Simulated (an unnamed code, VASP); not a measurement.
**Two plane-wave programs on Al16Si**

```xyz
17
Lattice="-4.0389 4.0389 4.0389 4.0389 -4.0389 4.0389 4.0389 4.0389 -4.0389" Properties=species:S:1:pos:R:3 pbc="T T T"
Al    0.2229    0.1087   -0.1080
Al    4.0172    2.0286   -2.1136
Al    3.6561    0.1497   -0.1395
Al    4.2133   -1.9489    1.8782
Al    2.1900    4.1875   -1.5988
Al    2.0248    2.0782    0.0305
Al    2.0155   -0.1308    1.9132
Al    2.1351   -1.9488    3.9551
Al    0.1377    3.9083    0.0379
Al    0.1249    2.0261    2.0727
Al    0.0921   -0.1443    4.0770
Al    4.0855    1.9440    2.0070
Al   -2.0219    3.8956    1.9593
Al   -2.0146    2.0790    4.0674
Al    2.1569    4.1471    1.8320
Al    2.1750    1.3713    3.9136
Si    1.8658    3.6346    4.2304
```

Alike in both runs: task single point; functional PBEsol; k mesh 3 × 3 × 3; occupations methfessel-paxton of order 1, width 0.1 eV; no spin polarisation.

|  | VASP | unnamed code |
| --- | --- | --- |
| version | VASP 6.6.1 | unnamed code |
| potentials or method | VASP PAW PBE potentials, release 64 (Al, Si) | plane-wave PAW DFT |
| plane-wave cutoff (eV) | 400 | 420 |
| valence electrons in the cell | 52 | 52 |

|  | VASP | unnamed code | unnamed code less VASP |
| --- | --- | --- | --- |
| rms of the force components (eV/Å) | 0.005 | 0.005 | -0.0008 |

VASP's potentials were made for PBE, not for PBEsol, and the unnamed code warns of the same on its side. Atom by atom the forces differ by 0.001 eV/Å (rms over components).

The k mesh is coarse, so the values compare programs but aren't converged.

Run times:

|  | VASP | unnamed code |
| --- | --- | --- |
| wall time | not given | 2.1 s |
| run on | 1 core | 8 threads |
| processor | Intel Xeon 8259CL | Intel Xeon Platinum 8375C (Ice Lake) |
| launch command | `mpirun -np 1 vasp_std > vasp.out` | `dft run input.yaml --threads 8 --pin off --max-ram 19783MiB --backend cpu --events-out ev --progress --plain --runs-dir out` |

Each time is that of a single run on a host shared with other jobs, which can slow it. A time includes anything else that the run computed. The unnamed code was a development build.
